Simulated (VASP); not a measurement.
# Se (P3_121) in VASP: further runs, part 3 of 3

VASP 6.6.1. The steps go on from the part before.

## 5. Single point, PBEsol

This run uses another cell than the first one, of 27.53 Å³/atom.

Contents of INCAR:

```
SYSTEM = Se
PREC = Accurate ; ENCUT = 500
EDIFF = 1E-6 ; ISMEAR = 0
SIGMA = 0.01 ; LREAL = .False.
LASPH = .True. ; NELM = 120
ALGO = Normal ; ISIF = 2
LWAVE = .False. ; LCHARG = .True.
GGA = PS ; LELF = .True.
LVHAR = .True. ; NBANDS = 16
GGA_COMPAT = .False.
```

Contents of KPOINTS:

```
regular mesh
0
Gamma
  5 5 4
  0 0 0
```

Contents of POSCAR:

```
Se
1.0
    4.3807057544      0.0000000000      0.0000000000
   -2.1903528772      3.7938023514      0.0000000000
    0.0000000000      0.0000000000      4.9700572638
Se
3
Direct
    0.2254000000      0.0000000000      0.3333333333
    0.0000000000      0.2254000000      0.6666666667
    0.7746000000      0.7746000000      0.0000000000
```

Potentials or basis: VASP PAW PBE potentials, release 64 (Se).

Run with:

```console
$ cat potpaw_PBE.64/Se/POTCAR > POTCAR
$ mpirun -np 1 vasp_std > vasp.out
```

OUTCAR:

```text
SYSTEM = Se
   PREC = Accurate
   ENCUT = 500
   EDIFF = 1E-6
   ISMEAR = 0
   LREAL = .False.
   LASPH = .True.
   NELM = 120
   ISIF = 2
   GGA = PS

 ion  position               nearest neighbor table
   1  0.225  0.000  0.333-   3 2.38   2 2.38
   2  0.000  0.225  0.667-   3 2.38   1 2.38
   3  0.775  0.775  0.000-   2 2.38   1 2.38

  LATTYP: Found a hexagonal cell.
 ALAT       =     4.3807057544
 C/A-ratio  =     1.1345334616

  Lattice vectors:

 A1 = (   4.3807057544,   0.0000000000,   0.0000000000)
 A2 = (  -2.1903528772,   3.7938023514,   0.0000000000)
 A3 = (   0.0000000000,   0.0000000000,   4.9700572638)

Analysis of symmetry for initial positions (statically):
=====================================================================
 Subroutine PRICEL returns:
 Original cell was already a primitive cell.

 Routine SETGRP: Setting up the symmetry group for a
 hexagonal supercell.

 Subroutine GETGRP returns: Found  6 space group operations
 (whereof  2 operations were pure point group operations)
 out of a pool of 24 trial point group operations.

The static configuration has the point symmetry C_2 .
 The point group associated with its full space group is D_3 .

Analysis of symmetry for dynamics (positions and initial velocities):
=====================================================================
 Subroutine PRICEL returns:
 Original cell was already a primitive cell.

 Routine SETGRP: Setting up the symmetry group for a
 hexagonal supercell.

 Subroutine GETGRP returns: Found  6 space group operations
 (whereof  2 operations were pure point group operations)
 out of a pool of 24 trial point group operations.

The dynamic configuration has the point symmetry C_2 .
 The point group associated with its full space group is D_3 .

 Subroutine INISYM returns: Found  6 space group operations
 (whereof  2 operations are pure point group operations),
 and found     1 'primitive' translations

----------------------------------------------------------------------------------------

                                     Primitive cell

  volume of cell :      82.6000

  direct lattice vectors                    reciprocal lattice vectors
     4.380705754  0.000000000  0.000000000     0.228273720  0.131793898  0.000000000
    -2.190352877  3.793802351  0.000000000     0.000000000  0.263587796  0.000000000
     0.000000000  0.000000000  4.970057264     0.000000000  0.000000000  0.201204925

  length of vectors
     4.380705754  4.380705652  4.970057264     0.263587790  0.263587796  0.201204925

  position of ions in fractional coordinates (direct lattice)
     0.225400000  0.000000000  0.333333333
     0.000000000  0.225400000  0.666666667
     0.774600000  0.774600000  0.000000000

  ion indices of the primitive-cell ions
   primitive index   ion index
                 1           1
                 2           2
                 3           3

----------------------------------------------------------------------------------------

 KPOINTS: regular mesh

Automatic generation of k-mesh.
 Grid dimensions read from file:
 generate k-points for:    5    5    4

 Generating k-lattice:

  Cartesian coordinates                     Fractional coordinates (reciprocal lattice)
     0.045654744  0.026358780  0.000000000     0.200000000 -0.000000000  0.000000000
     0.000000000  0.052717559  0.000000000     0.000000000  0.200000000  0.000000000
     0.000000000  0.000000000  0.050301231     0.000000000  0.000000000  0.250000000

  Length of vectors
     0.052717558  0.052717559  0.050301231

  Shift w.r.t. Gamma in fractional coordinates (k-lattice)
     0.000000000  0.000000000  0.000000000

 Subroutine IBZKPT returns following result:
 ===========================================

 Found     17 irreducible k-points:

 Following reciprocal coordinates:
            Coordinates               Weight
  0.000000  0.000000  0.000000      1.000000
  0.200000  0.000000  0.000000      6.000000
  0.400000  0.000000  0.000000      6.000000
  0.200000  0.200000  0.000000      6.000000
  0.400000  0.200000  0.000000      6.000000
  0.000000  0.000000  0.250000      2.000000
[... 9 lines left out ...]
  0.200000  0.200000  0.500000      6.000000
  0.400000  0.200000  0.500000      6.000000
   k-points           NKPTS =     17   k-points in BZ     NKDIM =     17   number of bands    NBANDS=     16
   number of dos      NEDOS =    301   number of ions     NIONS =      3
   total plane-waves  NPLWV =  36864
   dimension x,y,z NGX =    32 NGY =   32 NGZ =   36
   dimension x,y,z NGXF=    64 NGYF=   64 NGZF=   72
   ions per type =               3
   NGX,Y,Z   is equivalent  to a cutoff of  12.14, 12.14, 12.04 a.u.
   NGXF,Y,Z  is equivalent  to a cutoff of  24.29, 24.29, 24.08 a.u.
 SYSTEM =  Se
   PREC   = accura    normal or accurate (medium, high low for compatibility)
   ISTART =      0    job   : 0-new  1-cont  2-samecut
   ICHARG =      2    charge: 1-file 2-atom 10-const
   ISPIN  =      1    spin polarized calculation?
   LNONCOLLINEAR =      F non collinear calculations
   LSORBIT =      F    spin-orbit coupling
   LASPH  =      T    aspherical Exc in radial PAW
   ENCUT  =  500.0 eV  36.75 Ry    6.06 a.u.   7.99  7.99  9.06*2*pi/ulx,y,z
   NELM   =    120;   NELMIN=  2; NELMDL= -5     # of ELM steps
   EDIFF  = 0.1E-05   stopping-criterion for ELM
   LREAL  =      F    real-space projection
   EDIFFG = 0.1E-04   stopping-criterion for IOM
   NSW    =      0    number of steps for IOM
   IBRION =     -1    ionic relax: 0-MD 1-quasi-New 2-CG
   NFREE  =      0    steps in history (QN), initial steepest desc. (CG)
   ISIF   =      2    stress and relaxation
   ISYM   =      2    0-nonsym 1-usesym 2-fastsym
   POTIM  = 0.5000    time-step for ionic-motion
   TEBEG  =    0.0;   TEEND  =   0.0 temperature during run
   PSTRESS=    0.0 pullay stress
   NELECT =      18.0000    total number of electrons
   NUPDOWN=      -1.0000    fix difference up-down
   EMIN   =  10.00;   EMAX   =-10.00  energy-range for DOS
   EFERMI =   0.00;   METHOD = LEGACY
   ISMEAR =     0;   SIGMA  =   0.01  broadening in eV -4-tet -1-fermi 0-gaus
   EFERMI_NEDOS =   21; number of points for ismear=-14 and -15
   IALGO  =     38    algorithm
   IMIX   =      4    mixing-type and parameters
     AMIX     =   0.40;   BMIX     =  1.00
     AMIX_MAG =   1.60;   BMIX_MAG =  1.00
  volume/ion in A,a.u.               =      27.53       185.80
  Fermi-wavevector in a.u.,A,eV,Ry     =   0.985157  1.861677 13.204931  0.970535
  Thomas-Fermi vector in A             =   2.116444
   LORBIT       =      0    0 simple, 1 ext, 2 COOP (PROOUT), +10 PAW based schemes
   GGA     = PS    functional components
   LHFCALC =     F    Hartree Fock is set to
   AEXX    =    0.0000 exact exchange contribution
   IVDW    =     0    specifies the selected vdW correction
   LEPSILON=     F    determine dielectric tensor
   LRPA    =     F    only Hartree local field effects (RPA)
 non-spin polarized calculation
 Gauss-broadening in eV      SIGMA  =   0.01
  energy-cutoff  :      500.00
  volume of cell :       82.60
 maximum number of plane-waves:      2102
 NGX is ok and might be reduce to    32

 number of electron      18.0000003 magnetization

 Free energy of the ion-electron system (eV)
  ---------------------------------------------------
  ext. energy  EPLUGINS =         0.00000000
  ---------------------------------------------------
  free energy    TOTEN  =       -11.48463454 eV

  energy without entropy =      -11.48463454  energy(sigma->0) =      -11.48463454

 E-fermi :   2.5214     XC(G=0):  -8.9937

 val. band max:        2.4409963827   @ k =   0.4000   0.2000   0.5000
 cond. band min:       3.6125317423   @ k =   0.0000   0.0000   0.5000
 fundamental gap:      1.1715353597
 Fermi energy:         2.5214172323

 k-point     1 :       0.0000    0.0000    0.0000
  band No.  band energies     occupation
      1     -13.3230      2.00000
      2      -9.2455      2.00000
      3      -9.2455      2.00000
      4      -1.3538      2.00000
      5      -1.3538      2.00000
      6      -1.2715      2.00000
[... 8 lines left out ...]
     15       8.8333      0.00000
     16      10.7813      0.00000
[... 287 lines left out ...]
  band No.  band energies     occupation
      1     -11.8279      2.00000
      2     -11.7434      2.00000
      3      -8.1252      2.00000
      4      -3.3046      2.00000
      5      -2.3137      2.00000
      6      -2.2410      2.00000
[... 8 lines left out ...]
     15      11.1144      0.00000
     16      11.2729      0.00000

------------------------ aborting loop because EDIFF is reached ----------------------------------------

  FORCE on cell =-STRESS in cart. coord.  units (eV):
  Direction    XX          YY          ZZ          XY          YZ          ZX
  --------------------------------------------------------------------------------------
  -------------------------------------------------------------------------------------
  Total       -0.3140562     -0.3140562      0.3201856      0.0000000     -0.0000000     -0.0000000
  in kB       -6.0916894     -6.0916890      6.2105804      0.0000000     -0.0000000     -0.0000000
  external PRESSURE =      -1.9909326 kB  Pullay stress =       0.0000000 kB

 VOLUME and BASIS-vectors are now :
 -----------------------------------------------------------------------------
  energy-cutoff  :      500.00
  volume of cell :       82.60
      direct lattice vectors                 reciprocal lattice vectors
     4.380705754  0.000000000  0.000000000     0.228273720  0.131793898  0.000000000
    -2.190352877  3.793802351  0.000000000     0.000000000  0.263587796  0.000000000
     0.000000000  0.000000000  4.970057264     0.000000000  0.000000000  0.201204925

 POSITION                                       TOTAL-FORCE (eV/Angst)
 -----------------------------------------------------------------------------------
      0.98741      0.00000      1.65669         0.231973      0.000000     -0.000000
     -0.49371      0.85512      3.31337        -0.115986      0.200894     -0.000000
      1.69665      2.93868      0.00000        -0.115986     -0.200894      0.000000
 -----------------------------------------------------------------------------------
    total drift:                               -0.000000     -0.000000      0.000000

  FREE ENERGIE OF THE ION-ELECTRON SYSTEM (eV)
  ---------------------------------------------------
  free  energy   TOTEN  =       -11.4846345418 eV

  energy  without entropy=      -11.4846345418  energy(sigma->0) =      -11.48463454
```

stdout:

```text
POSCAR found type information on POSCAR Se
 POSCAR found :  1 types and       3 ions
 scaLAPACK will be used
 -----------------------------------------------------------------------------
|                                                                             |
|                                                                             |
|     You enforced a specific xc type in the INCAR file but a different       |
|     I HOPE YOU KNOW WHAT YOU ARE DOING!                                     |
|                                                                             |
 -----------------------------------------------------------------------------

 LDA part: xc-table for (Slater+PW92), standard interpolation
 POSCAR, INCAR and KPOINTS ok, starting setup
 FFT: planning ... GRIDC
 FFT: planning ... GRID_SOFT
 FFT: planning ... GRID
 WAVECAR not read
 entering main loop
```

Run time: 14 s. Hardware: 1 thread of Intel Xeon 8481C, shared host; peak memory 0.18 GiB.

What came out:

* Free energy: -11.4846 eV
* Pressure: -0.2 GPa
* Largest force: 0.232 eV/Å
* Band gap on the k mesh: 1.17 eV (least direct gap 1.29 eV)

Forces on the atoms (eV/Å):
```
Se   0.232  0.000  0.000
Se  -0.116  0.201  0.000
Se  -0.116 -0.201  0.000
```

Stress tensor (GPa, compression positive):
```
-0.61  0.00  0.00
 0.00 -0.61  0.00
 0.00  0.00  0.62
```

Levels at points of the mesh, in eV from the valence-band top:
```
           k point  band 6  band 7  band 8  band 9  band 10  band 11  band 12  band 13
(0.00, 0.00, 0.00)   -3.71   -2.00   -2.00   -0.37     1.86     1.86     2.15     5.97
(0.00, 0.00, 0.50)   -3.34   -1.51   -1.51   -1.08     1.17     1.17     1.27     6.21
```

Caveat: the PAW data sets were made with another functional, which shifts forces and pressure a little. Expect the measured gap to be larger: semilocal functionals such as PBEsol lack the derivative discontinuity.

## 6. The runs side by side

| cell | gap on the mesh (eV) | pressure (GPa) | largest force (eV/Å) |
| --- | --- | --- | --- |
| a = 4.424, b = 4.424, c = 5.019 Å, angles 90.0, 90.0, 120.0°, 3 atoms | 1.19 | -1.7 | 0.06 |
| a = 4.337, b = 4.337, c = 4.920 Å, angles 90.0, 90.0, 120.0°, 3 atoms | 1.14 | 1.6 | 0.56 |
| a = 4.466, b = 4.466, c = 5.067 Å, angles 90.0, 90.0, 120.0°, 3 atoms | 1.21 | -3.0 | 0.32 |
| a = 4.381, b = 4.381, c = 4.970 Å, angles 90.0, 90.0, 120.0°, 3 atoms | 1.17 | -0.2 | 0.23 |

Alike in all rows: task single point; level PBEsol; potentials or basis VASP PAW PBE potentials, release 64 (Se); no spin polarisation; k mesh 5 × 5 × 4; cutoff (eV) 500; smearing gaussian 0.01 eV.

Caveats: the PAW data sets were made with another functional, which shifts forces and pressure a little; the cell stands under tension (at least some runs).

Absolute energies hang on the potentials; compare differences alone.
